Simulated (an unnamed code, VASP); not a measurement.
# Two plane-wave programs on PbS

POSCAR

```
PbS
1.0
    2.9614765721     -2.9670407458      0.1816208973
    2.9614765721      2.9670407458      0.1816208973
   -0.3633243756      0.0000000000      5.9243026098
Pb S
2 2
Direct
    0.7499985725      0.7499985725      0.7499492225
    0.2500014275      0.2500014275      0.2500507775
    0.2500053769      0.2500053769      0.7498460568
    0.7499946231      0.7499946231      0.2501539432
```

INCAR.step1

```
ALGO     = Normal         # electronic algorithm
EDIFF    = 1E-4           # SCF threshold, eV
ENCUT    = 520            # plane-wave cutoff, eV
GGA      = PE             # functional
ISMEAR   = 0              # smearing method
LASPH    = T              # aspherical terms in the spheres
LCHARG   = F              # write CHGCAR
LREAL    = F              # projectors in reciprocal space
LWAVE    = T              # write WAVECAR
NBANDS   = 28             # bands
NELM     = 80             # most SCF steps
PREC     = Accurate       # precision mode
SIGMA    = 0.02           # smearing width, eV
```

File INCAR.step2:

```
ALGO     = Normal         # electronic algorithm
EDIFF    = 1E-6           # SCF threshold, eV
ENCUT    = 520            # plane-wave cutoff, eV
ISIF     = 2              # what is computed and relaxed
ISMEAR   = 0              # smearing method
ISTART   = 1            
LASPH    = T              # aspherical terms in the spheres
LCHARG   = T              # write CHGCAR
LELF     = T              # ELF
LMIXTAU  = T            
LREAL    = F              # projectors in reciprocal space
LVHAR    = T            
LWAVE    = F              # write WAVECAR
METAGGA  = R2SCAN         # meta-GGA
NBANDS   = 28             # bands
NELM     = 80             # most SCF steps
PREC     = Accurate       # precision mode
SIGMA    = 0.02           # smearing width, eV
```

File KPOINTS:

```
k-points
0
Gamma
  8 8 6
```

Input for the unnamed code:

```yaml
crystal:
  lattice:
    - [2.9614765721, -2.9670407458, 0.1816208973]
    - [2.9614765721, 2.9670407458, 0.1816208973]
    - [-0.3633243756, 0.0, 5.9243026098]
  atoms:
    - { symbol: Pb, position: [0.7499985725, 0.7499985725, 0.7499492225] }
    - { symbol: Pb, position: [0.2500014275, 0.2500014275, 0.2500507775] }
    - { symbol: S, position: [0.2500053769, 0.2500053769, 0.7498460568] }
    - { symbol: S, position: [0.7499946231, 0.7499946231, 0.2501539432] }
basis:
  ecutwfc: 500
kpoints:
  mp_grid: { grid: [8, 8, 6] }
  band_path:
    path:
      - [[0.0, 0.0, 0.0], [0.0, 0.5, 2.0e-08], [0.5, 0.49999997, 3.0e-08], [0.0, 0.0, 0.0], [0.0, 0.0, 0.5], [0.0, 0.5, 0.50000002], [0.5, 0.49999997, 0.50000003], [0.0, 0.0, 0.5]]
      - [[0.0, 0.5, 2.0e-08], [0.0, 0.5, 0.50000002]]
      - [[0.5, 0.49999997, 3.0e-08], [0.5, 0.49999997, 0.50000003]]
    npoints: 14
hamiltonian:
  xc: r2scan
scf:
  occupations: { method: gaussian, width: 0.02 }
  n_extra_bands: 10
output:
  forces: true
  stress: true
  eigenvalues: true
  populations: true
  dos: { projected: true, de: 0.02, nscf_kmesh: { grid: [12, 12, 9] } }
  bader: true
  write_density: true
  write_potential: true
  elf: true
  volumetric_format: npy
```

Alike in both runs: task single point; functional r2SCAN; k mesh 8 × 8 × 6; occupations gaussian, width 0.02 eV; no spin polarisation.

```csv
,VASP,unnamed code
version,VASP 6.6.1,unnamed code
potentials or method,"VASP PAW PBE potentials, release 64 (Pb_d, S)","scalar-relativistic, plane waves, PAW"
plane-wave cutoff (eV),520,500
valence electrons in the cell,40,40
```

|  | VASP | unnamed code | unnamed code less VASP |
| --- | --- | --- | --- |
| gap on the k mesh at the Fermi level (eV) | 0.63 | 0.62 | -0.010 |
| least direct gap on the mesh (eV) | 0.63 | 0.62 | -0.010 |
| pressure (GPa) | 1.2 | 1.2 | +0.02 |

VASP's potentials were made for PBE, not for r2SCAN. The unnamed code's warnings: structure snapped to symmetry.

Neither program's run includes spin-orbit coupling.

Run times:

- unnamed code: 92 s of wall time on 1 thread of an Arm Neoverse V1, started by `dft run input.yaml --threads 1 --pin off --max-ram 2560MiB --backend cpu --events-out ev --progress --plain --runs-dir out`.

Each run was timed once on a host shared with other jobs, which can slow it. A time includes anything else that the run computed. The unnamed code was a development build. These times show the scale of the cost.
